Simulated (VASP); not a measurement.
# Cr (P6/mmm) in VASP: a series of runs, part 3 of 3

VASP 6.6.1.

## Step 4: Single point, LDA (10.21 Å³/atom)

This run uses another cell than the first one, of 10.21 Å³/atom.

File INCAR:

```
  ALGO = Normal
  EDIFF = 1E-7
  ENCUT = 520
  GGA = CA
  ISIF = 2
  ISMEAR = -1
  LASPH = T
  LCHARG = F
  LREAL = F
  LWAVE = F
  NBANDS = 25
  NELM = 80
  PREC = Accurate
  SIGMA = 0.1
```

File KPOINTS:

```
k-points
0
Gamma
  10 10 16
```

File POSCAR:

```
Cr
1.0
    4.0377060017      0.0000000000      0.0000000000
   -2.0188530008      3.4967559705      0.0000000000
    0.0000000000      0.0000000000      2.1689121856
Cr
3
Direct
    1.0000000000      0.0000000000      0.0000000000
    0.3333333333      0.6666666667      0.5000000000
    0.6666666667      0.3333333333      0.5000000000
```

Potentials or basis: VASP PAW LDA potentials, release 64 (Cr_pv).

Started as:

```bash
$ cat potpaw_LDA.64/Cr_pv/POTCAR > POTCAR
$ mpirun -np 1 vasp_std > vasp.out
```

OUTCAR:

```text
EDIFF = 1E-7
   ENCUT = 520
   GGA = CA
   ISIF = 2
   ISMEAR = -1
   LASPH = T
   LREAL = F
   NELM = 80
   PREC = Accurate

 ion  position               nearest neighbor table
   1  0.000  0.000  0.000-   2 2.57   3 2.57   2 2.57   3 2.57   2 2.57   2 2.57   3 2.57   3 2.57
                             3 2.57   3 2.57   2 2.57   2 2.57
   2  0.333  0.667  0.500-   3 2.33   3 2.33   3 2.33   1 2.57   1 2.57   1 2.57   1 2.57   1 2.57
                             1 2.57
   3  0.667  0.333  0.500-   2 2.33   2 2.33   2 2.33   1 2.57   1 2.57   1 2.57   1 2.57   1 2.57
                             1 2.57

  LATTYP: Found a hexagonal cell.
 ALAT       =     4.0377060017
 C/A-ratio  =     0.5371644653

  Lattice vectors:

 A1 = (   4.0377060017,   0.0000000000,   0.0000000000)
 A2 = (  -2.0188530008,   3.4967559705,   0.0000000000)
 A3 = (   0.0000000000,   0.0000000000,   2.1689121856)

Analysis of symmetry for initial positions (statically):
=====================================================================
 Subroutine PRICEL returns:
 Original cell was already a primitive cell.

 Routine SETGRP: Setting up the symmetry group for a
 hexagonal supercell.

 Subroutine GETGRP returns: Found 24 space group operations
 (whereof 24 operations were pure point group operations)
 out of a pool of 24 trial point group operations.

The static configuration has the point symmetry D_6h.

Analysis of symmetry for dynamics (positions and initial velocities):
=====================================================================
 Subroutine PRICEL returns:
 Original cell was already a primitive cell.

 Routine SETGRP: Setting up the symmetry group for a
 hexagonal supercell.

 Subroutine GETGRP returns: Found 24 space group operations
 (whereof 24 operations were pure point group operations)
 out of a pool of 24 trial point group operations.

The dynamic configuration has the point symmetry D_6h.

 Subroutine INISYM returns: Found 24 space group operations
 (whereof 24 operations are pure point group operations),
 and found     1 'primitive' translations

----------------------------------------------------------------------------------------

                                     Primitive cell

  volume of cell :      30.6226

  direct lattice vectors                    reciprocal lattice vectors
     4.037706002  0.000000000  0.000000000     0.247665382  0.142989675  0.000000000
    -2.018853001  3.496755971  0.000000000     0.000000000  0.285979350  0.000000000
     0.000000000  0.000000000  2.168912186     0.000000000  0.000000000  0.461060621

  length of vectors
     4.037706002  4.037706002  2.168912186     0.285979350  0.285979350  0.461060621

  position of ions in fractional coordinates (direct lattice)
     0.000000000  0.000000000  0.000000000
     0.333333333  0.666666667  0.500000000
     0.666666667  0.333333333  0.500000000

  ion indices of the primitive-cell ions
   primitive index   ion index
                 1           1
                 2           2
                 3           3

----------------------------------------------------------------------------------------

 KPOINTS: k-points

Automatic generation of k-mesh.
 Grid dimensions read from file:
 generate k-points for:   10   10   16

 Generating k-lattice:

  Cartesian coordinates                     Fractional coordinates (reciprocal lattice)
     0.024766538  0.014298968  0.000000000     0.100000000  0.000000000  0.000000000
     0.000000000  0.028597935  0.000000000     0.000000000  0.100000000  0.000000000
     0.000000000  0.000000000  0.028816289     0.000000000  0.000000000  0.062500000

  Length of vectors
     0.028597935  0.028597935  0.028816289

  Shift w.r.t. Gamma in fractional coordinates (k-lattice)
     0.000000000  0.000000000  0.000000000

 Subroutine IBZKPT returns following result:
 ===========================================

 Found    126 irreducible k-points:

 Following reciprocal coordinates:
            Coordinates               Weight
  0.000000  0.000000  0.000000      1.000000
  0.100000  0.000000  0.000000      6.000000
  0.200000  0.000000  0.000000      6.000000
  0.300000 -0.000000  0.000000      6.000000
  0.400000  0.000000  0.000000      6.000000
  0.500000 -0.000000  0.000000      3.000000
[... 16 lines left out ...]
  0.300000  0.100000  0.062500     24.000000
  0.400000  0.100000  0.062500     24.000000
 [... further k-points ...]
   k-points           NKPTS =    126   k-points in BZ     NKDIM =    126   number of bands    NBANDS=     25
   number of dos      NEDOS =    301   number of ions     NIONS =      3
   total plane-waves  NPLWV =  14400
   dimension x,y,z NGX =    30 NGY =   30 NGZ =   16
   dimension x,y,z NGXF=    60 NGYF=   60 NGZF=   32
   ions per type =               3
   NGX,Y,Z   is equivalent  to a cutoff of  12.35, 12.35, 12.26 a.u.
   NGXF,Y,Z  is equivalent  to a cutoff of  24.70, 24.70, 24.53 a.u.
 SYSTEM =  unknown system
   PREC   = accura    normal or accurate (medium, high low for compatibility)
   ISTART =      0    job   : 0-new  1-cont  2-samecut
   ICHARG =      2    charge: 1-file 2-atom 10-const
   ISPIN  =      1    spin polarized calculation?
   LNONCOLLINEAR =      F non collinear calculations
   LSORBIT =      F    spin-orbit coupling
   LASPH  =      T    aspherical Exc in radial PAW
   ENCUT  =  520.0 eV  38.22 Ry    6.18 a.u.   7.51  7.51  4.03*2*pi/ulx,y,z
   NELM   =     80;   NELMIN=  2; NELMDL= -5     # of ELM steps
   EDIFF  = 0.1E-06   stopping-criterion for ELM
   LREAL  =      F    real-space projection
   EDIFFG = 0.1E-05   stopping-criterion for IOM
   NSW    =      0    number of steps for IOM
   IBRION =     -1    ionic relax: 0-MD 1-quasi-New 2-CG
   NFREE  =      0    steps in history (QN), initial steepest desc. (CG)
   ISIF   =      2    stress and relaxation
   ISYM   =      2    0-nonsym 1-usesym 2-fastsym
   POTIM  = 0.5000    time-step for ionic-motion
   TEBEG  =    0.0;   TEEND  =   0.0 temperature during run
   PSTRESS=    0.0 pullay stress
   NELECT =      36.0000    total number of electrons
   NUPDOWN=      -1.0000    fix difference up-down
   EMIN   =  10.00;   EMAX   =-10.00  energy-range for DOS
   EFERMI =   0.00;   METHOD = LEGACY
   ISMEAR =    -1;   SIGMA  =   0.10  broadening in eV -4-tet -1-fermi 0-gaus
   EFERMI_NEDOS =   21; number of points for ismear=-14 and -15
   IALGO  =     38    algorithm
   IMIX   =      4    mixing-type and parameters
     AMIX     =   0.40;   BMIX     =  1.00
     AMIX_MAG =   1.60;   BMIX_MAG =  1.00
  volume/ion in A,a.u.               =      10.21        68.88
  Fermi-wavevector in a.u.,A,eV,Ry     =   1.727806  3.265080 40.617662  2.985314
  Thomas-Fermi vector in A             =   2.802860
   LORBIT       =      0    0 simple, 1 ext, 2 COOP (PROOUT), +10 PAW based schemes
   GGA     = CA    functional components
   LHFCALC =     F    Hartree Fock is set to
   AEXX    =    0.0000 exact exchange contribution
   IVDW    =     0    specifies the selected vdW correction
   LEPSILON=     F    determine dielectric tensor
   LRPA    =     F    only Hartree local field effects (RPA)
 non-spin polarized calculation
  energy-cutoff  :      520.00
  volume of cell :       30.62
 maximum number of plane-waves:       838
   NGX = 15   NGY = 15   NGZ =  9

 number of electron      35.9999997 magnetization

 Free energy of the ion-electron system (eV)
  ---------------------------------------------------
  ext. energy  EPLUGINS =         0.00000000
  ---------------------------------------------------
  free energy    TOTEN  =       -30.70959389 eV

  energy without entropy =      -30.57702023  energy(sigma->0) =      -30.64330706

 E-fermi :  12.5914     XC(G=0): -14.7062

 val. band max:       12.5892210134   @ k =   0.4000   0.1000   0.1875
 cond. band min:      12.5935817496   @ k =   0.2000   0.0000   0.4375
 fundamental gap:      0.0043607361
 Fermi energy:        12.5913913111

 k-point     1 :       0.0000    0.0000    0.0000
  band No.  band energies     occupation
      1     -30.3133      2.00000
      2     -30.3133      2.00000
      3     -30.2437      2.00000
      4     -30.2437      2.00000
      5     -29.4067      2.00000
      6     -29.4067      2.00000
[... 17 lines left out ...]
     24      15.7991      0.00000
     25      15.7991      0.00000
[... 621 lines left out ...]
      3     -30.0883      2.00000
      4     -29.7698      2.00000
      5     -29.6773      2.00000
      6     -29.4945      2.00000
[... 17 lines left out ...]
     24      15.2999      0.00000
     25      15.4000      0.00000

 [... further k-points ...]
[... 5 lines left out ...]
  --------------------------------------------------------------------------------------
  -------------------------------------------------------------------------------------
  Total        5.0890849      5.0890849      5.8228637      0.0000000      0.0000000      0.0000000
  in kB      266.2614493    266.2614493    304.6528335      0.0000000      0.0000000      0.0000000
  external PRESSURE =     279.0585774 kB  Pullay stress =       0.0000000 kB

 VOLUME and BASIS-vectors are now :
 -----------------------------------------------------------------------------
  energy-cutoff  :      520.00
  volume of cell :       30.62
      direct lattice vectors                 reciprocal lattice vectors
     4.037706002  0.000000000  0.000000000     0.247665382  0.142989675  0.000000000
    -2.018853001  3.496755971  0.000000000     0.000000000  0.285979350  0.000000000
     0.000000000  0.000000000  2.168912186     0.000000000  0.000000000  0.461060621

 POSITION                                       TOTAL-FORCE (eV/Angst)
 -----------------------------------------------------------------------------------
      0.00000      0.00000      0.00000         0.000000      0.000000      0.000000
     -0.00000      2.33117      1.08446        -0.000000      0.000000      0.000000
      2.01885      1.16559      1.08446         0.000000     -0.000000     -0.000000
 -----------------------------------------------------------------------------------
    total drift:                               -0.000000      0.000000      0.000000

  FREE ENERGIE OF THE ION-ELECTRON SYSTEM (eV)
  ---------------------------------------------------
  free  energy   TOTEN  =       -30.7095938896 eV

  energy  without entropy=      -30.5770202311  energy(sigma->0) =      -30.64330706
```

Run time: 1.8 min. Hardware: 1 thread of AMD EPYC 7R43 (Zen 3), shared host; peak memory 0.14 GiB.

What came out:

* Free energy: -30.7096 eV
* Pressure: 27.9 GPa
* Band gap on the k mesh: zero (bands 18 and 19 overlap by 1.32 eV)

Levels at points of the mesh, in eV from the Fermi level:
```csv
k point,band 15,band 16,band 17,band 18,band 19,band 20,band 21,band 22
"(0.00, 0.00, 0.00)",-2.38,-2.38,-2.25,-0.49,-0.49,1.57,1.57,1.64
"(0.50, 0.00, 0.00)",-2.47,-2.19,-2.07,0.84,0.89,1.64,1.74,1.81
"(0.00, 0.00, 0.50)",-1.57,-1.23,-1.23,0.10,0.10,1.84,1.84,2.34
"(0.50, 0.00, 0.50)",-1.71,-1.69,-0.21,-0.16,1.03,1.37,1.80,1.86
```

Caveat: the cell stands under pressure; the run has no spin polarisation. Spin polarisation is off, so any magnetic state and its effect on volume and gap are missing.

## Step 5: Single point, LDA (10.65 Å³/atom)

This run uses another cell than the first one, of 10.65 Å³/atom.

File INCAR:

```
SYSTEM = Cr
PREC     = Accurate       ! precision mode
ENCUT    = 520            ! plane-wave cutoff, eV
EDIFF    = 1E-7           ! SCF threshold, eV
ISMEAR   = -1             ! smearing method
SIGMA    = 0.1            ! smearing width, eV
LREAL    = .FALSE.        ! projectors in reciprocal space
LASPH    = .TRUE.         ! aspherical terms in the spheres
NELM     = 80             ! most SCF steps
ALGO     = Normal         ! electronic algorithm
ISIF     = 2              ! what is computed and relaxed
LWAVE    = .FALSE.        ! write WAVECAR
LCHARG   = .FALSE.        ! write CHGCAR
NBANDS   = 25             ! bands
```

File KPOINTS:

```
regular mesh
0
G
  10 10 16
  0 0 0
```

File POSCAR:

```
Cr
1.0
    4.0953953101      0.0000000000      0.0000000000
   -2.0476976551      3.5467163771      0.0000000000
    0.0000000000      0.0000000000      2.1999008321
Cr
3
Direct
    1.0000000000      0.0000000000      0.0000000000
    0.3333333333      0.6666666667      0.5000000000
    0.6666666667      0.3333333333      0.5000000000
```

Started as:

```bash
$ cat potpaw_LDA.64/Cr_pv/POTCAR > POTCAR
$ mpirun -np 1 vasp_std > vasp.out
```

It took 91 s on 1 thread of AMD EPYC 7R43 (Zen 3), shared host; peak memory 0.15 GiB.

The run converged. Its results:

| Item | Value |
| --- | --- |
| Free energy | -30.8767 eV |
| Pressure | 12.6 GPa |
| Band gap on the k mesh | zero (bands 18 and 19 overlap by 1.16 eV) |

Stress tensor (GPa, compression positive):
```
11.82  0.00  0.00
 0.00 11.82  0.00
 0.00  0.00 14.20
```

Levels at points of the mesh, in eV from the Fermi level:
```csv
k point,band 16,band 17,band 18,band 19,band 20,band 21
"(0.00, 0.00, 0.00)",-2.29,-2.13,-0.45,-0.45,1.50,1.50
"(0.50, 0.00, 0.00)",-2.08,-1.94,0.71,0.85,1.54,1.66
"(0.00, 0.00, 0.50)",-1.15,-1.15,0.09,0.09,1.74,1.74
"(0.50, 0.00, 0.50)",-1.57,-0.20,-0.14,0.98,1.25,1.71
```

Caveat: the cell stands under pressure; the run has no spin polarisation. Spin polarisation is off, so any magnetic state and its effect on volume and gap are missing.

## Step 6: Single point, LDA (11.10 Å³/atom)

File INCAR:

```
SYSTEM = Cr
PREC = Accurate
ENCUT = 520
EDIFF = 1E-6
ISMEAR = -1
SIGMA = 0.1
LREAL = .FALSE.
LASPH = .TRUE.
NELM = 80
ALGO = Normal
ISIF = 2
LWAVE = .FALSE.
LCHARG = .TRUE.
LELF = .TRUE.
LVHAR = .TRUE.
NBANDS = 25
```

KPOINTS is that of step 5.

File POSCAR:

```
Cr
1.0
    4.1515035880      0.0000000000      0.0000000000
   -2.0757517940      3.5953075711      0.0000000000
    0.0000000000      0.0000000000      2.2300402052
Cr
3
Direct
    1.0000000000      0.0000000000      0.0000000000
    0.3333333333      0.6666666667      0.5000000000
    0.6666666667      0.3333333333      0.5000000000
```

Potentials or basis: VASP PAW LDA potentials, release 64 (Cr_pv).

Started as:

```bash
$ cat potpaw_LDA.64/Cr_pv/POTCAR > POTCAR
$ mpirun -np 1 vasp_std > vasp.out
```

OUTCAR:

```text
SYSTEM = Cr
   PREC = Accurate
   ENCUT = 520
   EDIFF = 1E-6
   ISMEAR = -1
   LREAL = .FALSE.
   LASPH = .TRUE.
   NELM = 80
   ISIF = 2

 ion  position               nearest neighbor table
   1  0.000  0.000  0.000-   2 2.64   3 2.64   2 2.64   3 2.64   2 2.64   2 2.64   3 2.64   3 2.64
                             3 2.64   3 2.64   2 2.64   2 2.64
   2  0.333  0.667  0.500-   3 2.40   3 2.40   3 2.40   1 2.64   1 2.64   1 2.64   1 2.64   1 2.64
                             1 2.64
   3  0.667  0.333  0.500-   2 2.40   2 2.40   2 2.40   1 2.64   1 2.64   1 2.64   1 2.64   1 2.64
                             1 2.64

  LATTYP: Found a hexagonal cell.
 ALAT       =     4.1515035880
 C/A-ratio  =     0.5371644653

  Lattice vectors:

 A1 = (   4.1515035880,   0.0000000000,   0.0000000000)
 A2 = (  -2.0757517940,   3.5953075711,   0.0000000000)
 A3 = (   0.0000000000,   0.0000000000,   2.2300402052)

Analysis of symmetry for initial positions (statically):
=====================================================================
 Subroutine PRICEL returns:
 Original cell was already a primitive cell.

[... 165 lines left out ...]
  ext. energy  EPLUGINS =         0.00000000
  ---------------------------------------------------
  free energy    TOTEN  =       -30.92917547 eV

  energy without entropy =      -30.78610243  energy(sigma->0) =      -30.85763895

 E-fermi :  11.3058     XC(G=0): -14.2056

 val. band max:       11.3028296085   @ k =   0.1000   0.1000   0.4375
 cond. band min:      11.3068986220   @ k =   0.3000   0.3000   0.3750
 fundamental gap:      0.0040690135
 Fermi energy:        11.3058207114

 k-point     1 :       0.0000    0.0000    0.0000
  band No.  band energies     occupation
      1     -31.5052      2.00000
      2     -31.5052      2.00000
      3     -31.4663      2.00000
      4     -31.4663      2.00000
      5     -30.8088      2.00000
      6     -30.8088      2.00000
[... 661 lines left out ...]
     24      13.7329      0.00000
     25      13.8182      0.00000

 [... further k-points ...]
[... 5 lines left out ...]
  --------------------------------------------------------------------------------------
  -------------------------------------------------------------------------------------
  Total       -0.0681633     -0.0681633      0.1684862      0.0000000     -0.0000000      0.0000000
  in kB       -3.2810077     -3.2810077      8.1099967      0.0000000     -0.0000000      0.0000000
  external PRESSURE =       0.5159938 kB  Pullay stress =       0.0000000 kB

 VOLUME and BASIS-vectors are now :
 -----------------------------------------------------------------------------
  energy-cutoff  :      520.00
  volume of cell :       33.29
      direct lattice vectors                 reciprocal lattice vectors
     4.151503588  0.000000000  0.000000000     0.240876583  0.139070160  0.000000000
    -2.075751794  3.595307571  0.000000000     0.000000000  0.278140320  0.000000000
     0.000000000  0.000000000  2.230040205     0.000000000  0.000000000  0.448422409

 POSITION                                       TOTAL-FORCE (eV/Angst)
 -----------------------------------------------------------------------------------
      0.00000      0.00000      0.00000        -0.000000      0.000000     -0.000000
     -0.00000      2.39687      1.11502        -0.000000      0.000000      0.000000
      2.07575      1.19844      1.11502         0.000000      0.000000     -0.000000
 -----------------------------------------------------------------------------------
    total drift:                               -0.000000      0.000000      0.000000

  FREE ENERGIE OF THE ION-ELECTRON SYSTEM (eV)
  ---------------------------------------------------
  free  energy   TOTEN  =       -30.9291754708 eV

  energy  without entropy=      -30.7861024289  energy(sigma->0) =      -30.85763895
```

stdout:

```text
POSCAR found type information on POSCAR Cr
 POSCAR found :  1 types and       3 ions
 scaLAPACK will be used
 LDA part: xc-table for (Slater(with rela. corr.)+CA(PZ))
 , standard interpolation
 POSCAR, INCAR and KPOINTS ok, starting setup
 FFT: planning ... GRIDC
 FFT: planning ... GRID_SOFT
 FFT: planning ... GRID
 WAVECAR not read
 entering main loop
```

It took 2 min on 1 thread of AMD EPYC 7R43 (Zen 3), shared host; peak memory 0.15 GiB.

Results:

```yaml
Free_energy: -30.9292 eV
Pressure: 0.1 GPa
Band_gap_on_the_k_mesh: zero (bands 18 and 19 overlap by 1.02 eV)
```

Caveat: the run has no spin polarisation. Spin polarisation is off, so any magnetic state and its effect on volume and gap are missing.

## Step 7: Overview

```tsv
cell	k mesh	gap on the mesh (eV)	pressure (GPa)
a = 4.152, b = 4.152, c = 2.230 Å, angles 90.0, 90.0, 120.0°, 3 atoms	9 × 9 × 13	none	0.3
a = 3.978, b = 3.978, c = 2.137 Å, angles 90.0, 90.0, 120.0°, 3 atoms	10 × 10 × 16	none	46.6
a = 4.038, b = 4.038, c = 2.169 Å, angles 90.0, 90.0, 120.0°, 3 atoms	10 × 10 × 16	none	27.9
a = 4.095, b = 4.095, c = 2.200 Å, angles 90.0, 90.0, 120.0°, 3 atoms	10 × 10 × 16	none	12.6
a = 4.152, b = 4.152, c = 2.230 Å, angles 90.0, 90.0, 120.0°, 3 atoms	10 × 10 × 16	none	0.1
```

Alike in all rows: task single point; level LDA; potentials or basis VASP PAW LDA potentials, release 64 (Cr_pv); no spin polarisation; cutoff (eV) 520; smearing fermi-dirac 0.1 eV.

Caveats: the run has no spin polarisation; the cell stands under pressure (at least some runs).

Total energies depend on the potentials used, so only differences within one code and one set of settings carry meaning.
